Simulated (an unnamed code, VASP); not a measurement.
CsV3Ag: VASP beside the unnamed code

Contents of INCAR:

```
ALGO = Normal
EDIFF = 1E-7
EDIFFG = -0.04
ENCUT = 600
GGA = PE
IBRION = 2
ISIF = 3
ISMEAR = 0
ISPIN = 2
LASPH = T
LCHARG = F
LMAXMIX = 4
LORBIT = 11
LREAL = F
LWAVE = F
MAGMOM = 0.2 2.04 2.04 2.04 0.11
NELM = 150
NSW = 90
PREC = Accurate
SIGMA = 0.1
```

File KPOINTS:

```
k-points
0
Gamma
  4 4 4
```

File POSCAR:

```
CsV3Ag
1.0
    4.6152079095      0.0000000000      0.0000000000
    0.0000000000      4.6152079095      0.0000000000
    0.0000000000      0.0000000000      4.6152079095
Cs V Ag
1 3 1
Direct
    0.0000000000      0.0000000000      0.0000000000
    0.0000000000      0.5000000000      0.5000000000
    0.5000000000      0.0000000000      0.5000000000
    0.5000000000      0.5000000000      0.0000000000
    0.5000000000      0.5000000000      0.5000000000
```

Input for the unnamed code:

```yaml
crystal:
  lattice:
    - [4.6152079095, 0.0, 0.0]
    - [0.0, 4.6152079095, 0.0]
    - [0.0, 0.0, 4.6152079095]
  atoms:
    - { symbol: Cs, position: [0.0, 0.0, 0.0], spin: 0.2 }
    - { symbol: V, position: [0.0, 0.5, 0.5], spin: 2.04 }
    - { symbol: V, position: [0.5, 0.0, 0.5], spin: 2.04 }
    - { symbol: V, position: [0.5, 0.5, 0.0], spin: 2.04 }
    - { symbol: Ag, position: [0.5, 0.5, 0.5], spin: 0.11 }
basis:
  ecutwfc: 420
kpoints:
  mp_grid: { grid: [4, 4, 4] }
hamiltonian:
  xc: pbe
scf:
  occupations: { method: gaussian, width: 0.1 }
  lower_state_search: "off"
output:
  forces: true
  stress: true
  eigenvalues: true
  populations: true
magnetization:
  spin_polarized: true
relax:
  adjacent_minimum: "off"
  f_tol: 0.04
  max_steps: 70
  cell: { stress_tol: 0.4 }
```

Alike in both runs: task relaxation of cell and atoms; functional PBE; k mesh 4 × 4 × 4; occupations gaussian, width 0.1 eV; collinear spin.

|  | VASP | unnamed code |
| --- | --- | --- |
| version | VASP 6.6.1 | unnamed code |
| potentials or method | VASP PAW PBE potentials, release 64 (Cs_sv, V_sv, Ag) | scalar-relativistic, plane waves, PAW |
| plane-wave cutoff (eV) | 600 | 420 |
| valence electrons in the cell | 59 | 67 |

|  | VASP | unnamed code | unnamed code less VASP |
| --- | --- | --- | --- |
| gap on the k mesh at the Fermi level, each at its own relaxed structure (eV) | none | none | - |
| net moment per atom (μB) | 2.10 | 2.09 | 0.000 |
| size of the moment on the site where the two differ most (μB) | 2.76 | 2.65 | -0.112 |
| relaxed volume (Å³/atom) | 29.14 | 29.18 | +0.047 |
| relaxed length of the cell vector where the two differ most in proportion (Å) | 5.262 | 5.265 | +0.0028 |

Site moments also hang on the region over which each program counts them. A gap of «none» marks a metal or a gap that the smearing closes. VASP's potentials hold 59 valence electrons a cell and the unnamed code's 67, so a difference there can come from the potentials and not from the codes.

Neither program's run includes spin-orbit coupling. Noted on VASP's run: the volume moved by over 15 %.

Time and hardware:

- unnamed code: 78 s of wall time on 1 thread of an Arm Neoverse V2, started by `dft run input.yaml --threads 1 --pin off --max-ram 2560MiB --backend cpu --events-out ev --progress --plain --runs-dir out`.

Each run was timed once on a shared host, so it is rough. The unnamed code's time covers its whole relaxation, of 9 steps. The unnamed code was a development build. These times show the scale of the cost.
